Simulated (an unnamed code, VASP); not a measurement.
## One calculation of ScAl2Sb2As, two programs

```
Sc Al Sb As
1.0
     3.90195   -4.87492    0.00000
     3.90195    4.87492    0.00000
     0.00000    0.00000    4.09079
Sc Al Sb As
1 2 2 1
Direct
  0.00000 0.00000 0.00000
  0.50000 0.00000 0.50000
  0.00000 0.50000 0.50000
  0.71019 0.28981 0.00000
  0.28981 0.71019 0.00000
  0.50000 0.50000 0.50000
```

Change from the starting cell: species swapped into the CeB2Ru2Rh type (Cmmm, No. 65).

Alike in both runs: task relaxation of cell and atoms; functional PBE; k mesh 6 × 6 × 10; occupations gaussian, width 0.1 eV; no spin polarisation.

```csv
,VASP,unnamed code
version,VASP 6.6.1,unnamed code
potentials or method,"VASP PAW PBE potentials, release 64 (Sc_sv, Al, Sb, As)","scalar-relativistic, plane waves, PAW"
plane-wave cutoff (eV),600,420
valence electrons in the cell,32,62
```

The unnamed code gave:

| Item | Value |
| --- | --- |
| gap on the k mesh at the Fermi level, each at its own relaxed structure (eV) | none |
| relaxed volume (Å³/atom) | 26.01 |
| relaxed length of the cell vector where the two differ most in proportion (Å) | 4.107 |

Task: What did VASP give for the same quantities?

Result: gap on the k mesh at the Fermi level, each at its own relaxed structure (eV): none; relaxed volume (Å³/atom): 26.06; relaxed length of the cell vector where the two differ most in proportion (Å): 4.114.

A gap of «none» marks a metal or a gap that the smearing closes. VASP's potentials hold 32 valence electrons a cell and the unnamed code's 62, so a difference there can come from the potentials and not from the codes.

Neither program's run includes spin-orbit coupling.

Cost of the runs:

- unnamed code: 89 s of wall time on 1 thread of an Intel Xeon Gold 6455B (Sapphire Rapids), started by `dft run input.yaml --threads 1 --pin off --max-ram 2560MiB --backend cpu --events-out ev --progress --plain --runs-dir out`.

Each run was timed once on a host shared with other jobs, which can slow it. The unnamed code's time covers its whole relaxation, of 5 steps. The unnamed code was a development build.
